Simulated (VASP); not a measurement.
# Co12Si24B (a cell with a defect) in VASP: notebook

Runs on Co12Si24B (a cell with a defect). Level: PBE. Tasks: single point.

All numbers are computed with VASP 6.6.1; they aren't measurements. Logs are shortened: lines on timing, memory, paths and dates and some standing lists are left out, and cuts for length are marked.

### Step 1. The cell of the first run

The cell holds a defect, 37 atoms: a = 7.581 Å, b = 7.581 Å, c = 11.371 Å, α = 60.00°, β = 60.00°, γ = 60.00°.

### Step 2. Single point, PBE

Contents of INCAR:

```
PREC = Accurate
ENCUT = 520
EDIFF = 1E-6
ISMEAR = 1
SIGMA = 0.1
LREAL = Auto
LASPH = True
NELM = 120
ALGO = Normal
ISIF = 2
LWAVE = False
LCHARG = False
GGA = PE
NBANDS = 128
GGA_COMPAT = False
```

Contents of KPOINTS:

```
Automatic mesh
0
Gamma
  1 1 1
```

Contents of POSCAR:

```
Co12Si24B
1.0
    0.0000000000      5.3602887400      5.3602887400
    5.3602887400      0.0000000000      5.3602887400
    8.0404331200      8.0404331200      0.0000000000
Co Si B
12 24 1
Direct
    0.0074514413     -0.0028291672     -0.0009274620
    0.0084791641     -0.0025704018      0.3314872889
    0.0203594128     -0.0076561394      0.6615628046
   -0.0410784660      0.5171974592      0.0045730189
    0.0098986290      0.4938956731      0.3300032772
    0.0150804146      0.4948460226      0.6625330615
    0.4924945833      0.0193681066     -0.0038950658
    0.5121735314     -0.0080874657      0.3330248204
    0.5139953521     -0.0042043649      0.6660728099
    0.4975273578      0.4957973082     -0.0048512649
    0.5014861441      0.4987955620      0.3344706739
    0.5216717736      0.4864364426      0.6715595760
    0.3805817934      0.3671569377      0.2482933770
    0.1167114683      0.1315195439      0.0827407683
    0.3813014070      0.3667452453      0.5841670829
    0.1394839687      0.1215448040      0.4146411623
    0.2965892097      0.4094320304      0.9249541958
    0.1423403669      0.1221657300      0.7482887927
    0.3774302281      0.8727971373      0.2488307101
    0.1189209414      0.6325858722      0.0821476721
    0.3850371659      0.8634241330      0.5842283069
    0.1339400197      0.6243269834      0.4155297056
    0.3772914296      0.8728308393      0.9142453426
    0.1355694546      0.6269846226      0.7432214406
    0.8707293393      0.3704504671      0.2521927324
    0.6428021910      0.1194940951      0.0823249456
    0.8884542723      0.3654188995      0.5794077909
    0.6340743903      0.1250394780      0.4170720265
    0.8776017795      0.3667035679      0.9110550569
    0.6553431558      0.1170059150      0.7452801805
    0.8826977977      0.8657770291      0.2505533660
    0.6003290412      0.6424455035      0.0836347410
    0.8836392697      0.8689287275      0.5791795900
    0.6371616052      0.6186725702      0.4183481331
    0.8765784763      0.8822866599      0.9119674629
    0.6489410121      0.6261089812      0.7452491963
   -0.4079366889      0.2987721999      0.8737609147
```

Potentials or basis: VASP PAW PBE potentials, release 64 (Co, Si, B).

Started as:

```bash
$ cat potpaw_PBE.64/Co/POTCAR potpaw_PBE.64/Si/POTCAR potpaw_PBE.64/B/POTCAR > POTCAR
$ mpirun -np 1 vasp_gam > vasp.out
```

OUTCAR:

```text
PREC = Accurate
   ENCUT = 520
   EDIFF = 1E-6
   ISMEAR = 1
   LREAL = Auto
   LASPH = True
   NELM = 120
   ISIF = 2
   GGA = PE

 ion  position               nearest neighbor table
   1  0.007  0.997  0.999-  26 2.26  20 2.26  14 2.29  23 2.29  29 2.29  18 2.33  35 2.33  31 2.34

   2  0.008  0.997  0.331-  19 2.28  33 2.30  22 2.31  25 2.31  14 2.31  28 2.32  31 2.35  16 2.35

   3  0.020  0.992  0.662-  21 2.26  30 2.26  24 2.26  16 2.29  27 2.31  35 2.33  18 2.36  33 2.38

   4  0.959  0.517  0.005-  17 2.09  32 2.22  35 2.27  25 2.31  29 2.32  14 2.39  20 2.43  24 2.45

   5  0.010  0.494  0.330-  13 2.29  31 2.30  20 2.30  16 2.31  34 2.31  27 2.32  25 2.35  22 2.37

   6  0.015  0.495  0.663-  15 2.27  36 2.27  22 2.29  18 2.31  29 2.31  24 2.31  33 2.32  27 2.36
[... 43 lines left out ...]
  28  0.634  0.125  0.417-   9 2.31  11 2.31   2 2.32   8 2.36  25 2.58  15 2.64  33 2.64  13 2.72
                            31 2.73  21 2.74
  29  0.878  0.367  0.911-   1 2.29   6 2.31   4 2.32  10 2.35  36 2.56  26 2.59  18 2.62  14 2.66
                            24 2.78  32 2.87
  30  0.655  0.117  0.745-  37 2.22   3 2.26  12 2.29   7 2.34   9 2.36  35 2.53  27 2.58  33 2.67
                            15 2.77  23 2.80  17 3.07
  31  0.883  0.866  0.251-   8 2.29   5 2.30   1 2.34   2 2.35  20 2.61  26 2.64  34 2.64  22 2.67
                            14 2.68  28 2.73
  32  0.600  0.642  0.084-   4 2.22  11 2.34   7 2.34  10 2.37  23 2.56  19 2.57  13 2.66  35 2.77
                            25 2.81  29 2.87
  33  0.884  0.869  0.579-   9 2.29   2 2.30   6 2.32   3 2.38  36 2.56  22 2.63  28 2.64  30 2.67
                            24 2.67  16 2.73
  34  0.637  0.619  0.418-   5 2.31   8 2.31  12 2.35  11 2.36  31 2.64  27 2.64  21 2.65  25 2.67
                            15 2.72  19 2.76
  35  0.877  0.882  0.912-   4 2.27   3 2.33   1 2.33   7 2.38  30 2.53  26 2.64  20 2.67  18 2.71
                            24 2.73  32 2.77
  36  0.649  0.626  0.745-   6 2.27   9 2.29  37 2.30  10 2.33  12 2.34  33 2.56  29 2.56  23 2.69
                            21 2.71  27 2.73  17 3.10
  37  0.592  0.299  0.874-  17 1.83   7 2.14  10 2.16  26 2.19  12 2.19  30 2.22  36 2.30

  LATTYP: Found a face centered orthorhombic cell.
 ALAT       =     7.5805930343
 B/A-ratio  =     1.7320508076
 C/A-ratio  =     2.4494897458

  Lattice vectors:

 A1 = (   8.0404331200,   8.0404331200,   0.0000000000)
 A2 = (   2.6801443800,   8.0404331200,  -5.3602887400)
 A3 = (   0.0000000000,   5.3602887400,   5.3602887400)

Analysis of symmetry for initial positions (statically):
=====================================================================
 Subroutine PRICEL returns:
 Original cell was already a primitive cell.

 Routine SETGRP: Setting up the symmetry group for a
 face centered orthorhombic supercell.

 Subroutine GETGRP returns: Found  1 space group operations
 (whereof  1 operations were pure point group operations)
 out of a pool of  8 trial point group operations.

The static configuration has the point symmetry C_1 .

Analysis of symmetry for dynamics (positions and initial velocities):
=====================================================================
 Subroutine PRICEL returns:
 Original cell was already a primitive cell.

 Routine SETGRP: Setting up the symmetry group for a
 face centered orthorhombic supercell.

 Subroutine GETGRP returns: Found  1 space group operations
 (whereof  1 operations were pure point group operations)
 out of a pool of  8 trial point group operations.

The dynamic configuration has the point symmetry C_1 .

 Subroutine INISYM returns: Found  1 space group operations
 (whereof  1 operations are pure point group operations),
 and found     1 'primitive' translations

----------------------------------------------------------------------------------------

                                     Primitive cell

  volume of cell :     462.0466

  direct lattice vectors                    reciprocal lattice vectors
     0.000000000  5.360288740  5.360288740    -0.093278557  0.093278557  0.093278557
     5.360288740  0.000000000  5.360288740     0.093278557 -0.093278557  0.093278557
     8.040433120  8.040433120  0.000000000     0.062185705  0.062185705 -0.062185705

  length of vectors
     7.580593034  7.580593034 11.370889566     0.161563200  0.161563200  0.107708800

  position of ions in fractional coordinates (direct lattice)
     0.007451441  0.997170833  0.999072538
     0.008479164  0.997429598  0.331487289
     0.020359413  0.992343861  0.661562805
     0.958921534  0.517197459  0.004573019
     0.009898629  0.493895673  0.330003277
     0.015080415  0.494846023  0.662533061
[... 29 lines left out ...]
     0.648941012  0.626108981  0.745249196
     0.592063311  0.298772200  0.873760915

  ion indices of the primitive-cell ions
   primitive index   ion index
                 1           1
                 2           2
                 3           3
                 4           4
                 5           5
                 6           6
[... 29 lines left out ...]
                36          36
                37          37

----------------------------------------------------------------------------------------

 KPOINTS: Automatic mesh

Automatic generation of k-mesh.
 Grid dimensions read from file:
 generate k-points for:    1    1    1

 Generating k-lattice:

  Cartesian coordinates                     Fractional coordinates (reciprocal lattice)
    -0.093278557  0.093278557  0.093278557     1.000000000  0.000000000  0.000000000
     0.093278557 -0.093278557  0.093278557     0.000000000  1.000000000  0.000000000
     0.062185705  0.062185705 -0.062185705     0.000000000  0.000000000  1.000000000

  Length of vectors
     0.161563200  0.161563200  0.107708800

  Shift w.r.t. Gamma in fractional coordinates (k-lattice)
     0.000000000  0.000000000  0.000000000

 Subroutine IBZKPT returns following result:
 ===========================================

 Found      1 irreducible k-points:

 Following reciprocal coordinates:
            Coordinates               Weight
  0.000000  0.000000  0.000000      1.000000
   k-points           NKPTS =      1   k-points in BZ     NKDIM =      1   number of bands    NBANDS=    128
   number of dos      NEDOS =    301   number of ions     NIONS =     37
   total plane-waves  NPLWV = 282240
   dimension x,y,z NGX =    56 NGY =   56 NGZ =   90
   dimension x,y,z NGXF=   112 NGYF=  112 NGZF=  180
   ions per type =              12  24   1
   NGX,Y,Z   is equivalent  to a cutoff of  12.28, 12.28, 13.16 a.u.
   NGXF,Y,Z  is equivalent  to a cutoff of  24.56, 24.56, 26.32 a.u.
 SYSTEM =  unknown system
   PREC   = accura    normal or accurate (medium, high low for compatibility)
   ISTART =      0    job   : 0-new  1-cont  2-samecut
   ICHARG =      2    charge: 1-file 2-atom 10-const
   ISPIN  =      1    spin polarized calculation?
   LNONCOLLINEAR =      F non collinear calculations
   LSORBIT =      F    spin-orbit coupling
   LASPH  =      T    aspherical Exc in radial PAW
   ENCUT  =  520.0 eV  38.22 Ry    6.18 a.u.  14.09 14.09 21.14*2*pi/ulx,y,z
   NELM   =    120;   NELMIN=  2; NELMDL= -5     # of ELM steps
   EDIFF  = 0.1E-05   stopping-criterion for ELM
   LREAL  =      T    real-space projection
   EDIFFG = 0.1E-04   stopping-criterion for IOM
   NSW    =      0    number of steps for IOM
   IBRION =     -1    ionic relax: 0-MD 1-quasi-New 2-CG
   NFREE  =      0    steps in history (QN), initial steepest desc. (CG)
   ISIF   =      2    stress and relaxation
   ISYM   =      2    0-nonsym 1-usesym 2-fastsym
   POTIM  = 0.5000    time-step for ionic-motion
   TEBEG  =    0.0;   TEEND  =   0.0 temperature during run
   PSTRESS=    0.0 pullay stress
   NELECT =     207.0000    total number of electrons
   NUPDOWN=      -1.0000    fix difference up-down
   EMIN   =  10.00;   EMAX   =-10.00  energy-range for DOS
   EFERMI =   0.00;   METHOD = LEGACY
   ISMEAR =     1;   SIGMA  =   0.10  broadening in eV -4-tet -1-fermi 0-gaus
   EFERMI_NEDOS =   21; number of points for ismear=-14 and -15
   IALGO  =     38    algorithm
   IMIX   =      4    mixing-type and parameters
     AMIX     =   0.40;   BMIX     =  1.00
     AMIX_MAG =   1.60;   BMIX_MAG =  1.00
  volume/ion in A,a.u.               =      12.49        84.27
  Fermi-wavevector in a.u.,A,eV,Ry     =   1.252669  2.367201 21.349986  1.569180
  Thomas-Fermi vector in A             =   2.386558
   LORBIT       =      0    0 simple, 1 ext, 2 COOP (PROOUT), +10 PAW based schemes
   GGA     = PE    functional components
   LHFCALC =     F    Hartree Fock is set to
   AEXX    =    0.0000 exact exchange contribution
   IVDW    =     0    specifies the selected vdW correction
   LEPSILON=     F    determine dielectric tensor
   LRPA    =     F    only Hartree local field effects (RPA)
 non-spin polarized calculation
 Methfessel and Paxton  Order N= 1 SIGMA  =   0.10
  energy-cutoff  :      520.00
  volume of cell :      462.05
 maximum number of plane-waves:      6237
   NGX = 29   NGY = 29   NGZ = 43

 number of electron     207.0000012 magnetization

 Free energy of the ion-electron system (eV)
  ---------------------------------------------------
  ext. energy  EPLUGINS =         0.00000000
  ---------------------------------------------------
  free energy    TOTEN  =      -233.00026710 eV

  energy without entropy =     -232.97980858  energy(sigma->0) =     -232.99344759

 E-fermi :  10.4962     XC(G=0): -11.8025

 val. band max:       10.3127659942   @ k =   0.0000   0.0000   0.0000
 cond. band min:      10.4971832738   @ k =   0.0000   0.0000   0.0000
 fundamental gap:      0.1844172796
 Fermi energy:        10.4961531370

 k-point     1 :       0.0000    0.0000    0.0000
  band No.  band energies     occupation
      1      -3.1481      2.00000
      2      -1.6269      2.00000
      3      -1.3585      2.00000
      4      -0.2383      2.00000
      5      -0.1318      2.00000
      6       0.1016      2.00000
[... 107 lines left out ...]
    114      12.3081     -0.00000
    115      12.5181      0.00000
 [bands above 115 left out]

------------------------ aborting loop because EDIFF is reached ----------------------------------------

  FORCE on cell =-STRESS in cart. coord.  units (eV):
  Direction    XX          YY          ZZ          XY          YZ          ZX
  --------------------------------------------------------------------------------------
  -------------------------------------------------------------------------------------
  Total        2.7756116      7.8444130     -1.4384241    -13.4629562      2.8560922    -11.7999386
  in kB        9.6246173     27.2010221     -4.9878309    -46.6836931      9.9036891    -40.9170696
  external PRESSURE =      10.6126028 kB  Pullay stress =       0.0000000 kB

 VOLUME and BASIS-vectors are now :
 -----------------------------------------------------------------------------
  energy-cutoff  :      520.00
  volume of cell :      462.05
      direct lattice vectors                 reciprocal lattice vectors
     0.000000000  5.360288740  5.360288740    -0.093278557  0.093278557  0.093278557
     5.360288740  0.000000000  5.360288740     0.093278557 -0.093278557  0.093278557
     8.040433120  8.040433120  0.000000000     0.062185705  0.062185705 -0.062185705

 POSITION                                       TOTAL-FORCE (eV/Angst)
 -----------------------------------------------------------------------------------
     13.37810      8.07292      5.38507         0.003962      0.004318     -0.002973
      8.01181      2.71075      5.39196        -0.004230      0.002422     -0.002288
     10.63850      5.42838      5.42838        -0.001419     -0.001503      0.004720
      2.80910      5.17687      7.91242         0.024059     -0.020555     -0.020231
      5.30079      2.70643      2.70048        -0.001064      0.006236      0.002717
      7.97957      5.40789      2.73335        -0.006503     -0.004702      0.001723
[... 29 lines left out ...]
      9.34825      9.47064      6.83464        -0.002778      0.005684     -0.007182
      8.62692     10.19905      4.77514        -0.005910      0.015378      0.013958
 -----------------------------------------------------------------------------------
    total drift:                                0.005229      0.000913      0.009813

  FREE ENERGIE OF THE ION-ELECTRON SYSTEM (eV)
  ---------------------------------------------------
  free  energy   TOTEN  =      -233.0002671001 eV

  energy  without entropy=     -232.9798085763  energy(sigma->0) =     -232.99344759
```

Run time: 8.9 min. Hardware: 1 thread of Intel Xeon 8259CL, shared host; peak memory 0.59 GiB.

What came out:

| Quantity | Value |
| --- | --- |
| Free energy | -233.0003 eV |
| Pressure | 1.1 GPa |
| Largest force | 0.038 eV/Å |
| Band gap on the k mesh | zero (an odd number of electrons rules out a gap without spin polarisation) |

Forces on the atoms (eV/Å):
```
Co   0.004  0.004 -0.003
Co  -0.004  0.002 -0.002
Co  -0.001 -0.002  0.005
Co   0.024 -0.021 -0.020
Co  -0.001  0.006  0.003
Co  -0.007 -0.005  0.002
Co   0.002  0.007 -0.007
Co  -0.002  0.001 -0.004
Co   0.000  0.004  0.005
Co   0.019  0.005  0.003
Co  -0.001  0.002 -0.004
Co  -0.009 -0.018  0.006
Si  -0.010 -0.003 -0.001
Si   0.001 -0.007  0.014
Si   0.003  0.000 -0.007
Si   0.005 -0.001  0.010
Si  -0.006 -0.011 -0.012
Si   0.014 -0.003  0.001
Si  -0.005  0.000 -0.001
Si  -0.003 -0.008  0.003
Si  -0.006  0.004 -0.008
Si   0.004  0.000  0.002
Si  -0.002  0.003 -0.007
Si  -0.003  0.017  0.004
Si  -0.005  0.001  0.000
Si  -0.006 -0.014  0.015
Si  -0.006  0.001 -0.003
Si   0.005  0.004  0.005
Si  -0.009  0.000 -0.013
Si   0.014  0.012  0.010
Si  -0.011  0.004 -0.004
Si   0.001 -0.001  0.010
Si  -0.004 -0.004 -0.010
Si   0.007  0.002  0.006
Si   0.007 -0.006 -0.004
Si  -0.003  0.006 -0.007
B   -0.006  0.015  0.014
```

Levels at points of the mesh, in eV from the Fermi level:
```
           k point  band 101  band 102  band 103  band 104  band 105  band 106
(0.00, 0.00, 0.00)     -0.71     -0.53     -0.18      0.00      0.22      0.32
```

Caveat: the k points lie up to 1.02 Å⁻¹ apart, too coarse for converged energies and pressures of a metal; the run has no spin polarisation. Spin polarisation is off, so any magnetic state and its effect on volume and gap are missing.

### Step 3. Single point, PBE

Contents of INCAR:

```
SYSTEM = Co12Si24B
PREC = Accurate
ENCUT = 520
EDIFF = 1E-6
ISMEAR = 1
SIGMA = 0.1
LREAL = Auto
LASPH = .TRUE.
NELM = 120
ALGO = Normal
ISIF = 2
LWAVE = .FALSE.
LCHARG = .TRUE.
GGA = PE
LELF = .TRUE.
LVHAR = .TRUE.
NBANDS = 128
GGA_COMPAT = .FALSE.
```

Contents of KPOINTS:

```
Automatic mesh
0
G
  1 1 1
  0 0 0
```

Contents of POSCAR:

```
Co12Si24B
1.0
    0.0000000000      5.3602887400      5.3602887400
    5.3602887400      0.0000000000      5.3602887400
    8.0404331200      8.0404331200      0.0000000000
Co Si B
12 24 1
Direct
    0.0210309566     -0.0103460845     -0.0033868822
   -0.0026456597      0.0135353716      0.3315346898
   -0.0127346685      0.0218705569      0.6655573674
    0.0075748718      0.5067410790     -0.0016083089
    0.0028116023      0.5123962781      0.3307749670
   -0.0044382870      0.5217662025      0.6611772551
    0.4992454940     -0.0048023532     -0.0045705249
    0.5003556954      0.0049390996      0.3353056931
    0.4855354117      0.0228250764      0.6727155017
    0.5296874175      0.4562807376      0.0056467729
    0.5017739959      0.5101630962      0.3314351926
    0.4912317466      0.5232753562      0.6629907768
    0.3764003392      0.3736978729      0.2529850656
    0.1244862977      0.1430606703      0.0818319723
    0.3689864662      0.3892743658      0.5800682538
    0.1257630013      0.1382397546      0.4163919966
    0.3777301183      0.3775747162      0.9126724133
    0.1152631005      0.1565252435      0.7437039039
    0.3725906564      0.8809656959      0.2481003785
    0.1399268839      0.6152037064      0.0825727284
    0.3620417843      0.8881878815      0.5848261443
    0.1276787563      0.6408867445      0.4141707232
    0.4204739911      0.7935081870      0.9248762957
    0.1206586121      0.6490322012      0.7479886855
    0.8734532274      0.3842924514      0.2500287572
    0.6439432030      0.0983395719      0.0838124626
    0.8679219956      0.3888298935      0.5784938983
    0.6230808940      0.1377227116      0.4189675419
    0.8946324970      0.3769176621      0.9104837253
    0.6162457211      0.1576778866      0.7463998407
    0.8751800001      0.8807597368      0.2485799546
    0.6405249169      0.6174353026      0.0832082663
    0.8648943601      0.8869151888      0.5831480009
    0.6280721363      0.6376484861      0.4161325578
    0.8757871502      0.8778676352      0.9134779048
    0.6298350077      0.6374780662      0.7424895414
    0.2905354684      0.0868106221      0.8786414730
```

Potentials or basis: VASP PAW PBE potentials, release 64 (Co, Si, B).

Started as:

```bash
$ cat potpaw_PBE.64/Co/POTCAR potpaw_PBE.64/Si/POTCAR potpaw_PBE.64/B/POTCAR > POTCAR
$ mpirun -np 1 vasp_gam > vasp.out
```

Run time: 8.6 min. Hardware: 1 thread of Intel Xeon 8259CL, shared host; peak memory 0.59 GiB.

The run converged. Its results:

| Quantity | Value |
| --- | --- |
| Free energy | -232.9580 eV |
| Pressure | 1.2 GPa |
| Largest force | 0.317 eV/Å |
| Band gap on the k mesh | zero (an odd number of electrons rules out a gap without spin polarisation) |

Forces on the atoms (eV/Å):
```
Co   0.043 -0.031 -0.039
Co   0.028  0.026 -0.017
Co  -0.039  0.076  0.049
Co   0.019 -0.012 -0.042
Co   0.008  0.015 -0.034
Co  -0.004 -0.010  0.004
Co   0.019 -0.027  0.006
Co  -0.009  0.000 -0.014
Co  -0.058  0.010  0.019
Co   0.005 -0.048 -0.025
Co   0.012 -0.029 -0.012
Co  -0.053  0.019 -0.023
Si  -0.020 -0.030  0.004
Si  -0.016 -0.005 -0.024
Si   0.003 -0.018 -0.021
Si   0.005  0.012  0.018
Si   0.014 -0.042 -0.057
Si   0.037  0.071  0.017
Si  -0.016 -0.023  0.013
Si   0.000 -0.006  0.011
Si  -0.031  0.056  0.019
Si   0.002 -0.003 -0.006
Si   0.054 -0.063 -0.002
Si  -0.009  0.027 -0.042
Si   0.003 -0.023 -0.011
Si   0.015 -0.018  0.011
Si   0.005  0.035 -0.001
Si   0.007 -0.009  0.007
Si   0.023 -0.014 -0.048
Si  -0.067  0.118  0.028
Si  -0.008 -0.010 -0.002
Si  -0.011 -0.058 -0.019
Si   0.013  0.032 -0.006
Si  -0.017 -0.002 -0.013
Si   0.031  0.026 -0.031
Si   0.053  0.014 -0.024
B   -0.039 -0.058  0.310
```

Stress tensor (GPa, compression positive):
```
 3.06 -4.02  2.08
-4.02  0.50 -4.20
 2.08 -4.20  0.18
```

Levels at points of the mesh, in eV from the Fermi level:
| k point | band 100 | band 101 | band 102 | band 103 | band 104 | band 105 | band 106 | band 107 | band 108 | band 109 |
| --- | --- | --- | --- | --- | --- | --- | --- | --- | --- | --- |
| (0.00, 0.00, 0.00) | -0.82 | -0.76 | -0.55 | -0.21 | 0.00 | 0.18 | 0.31 | 0.53 | 1.06 | 1.15 |

Caveat: the k points lie up to 1.02 Å⁻¹ apart, too coarse for converged energies and pressures of a metal; the run has no spin polarisation.

(Part 1 of 2 ends here.)

The gap in the log of VASP goes by the Fermi energy; the results here count the filled bands.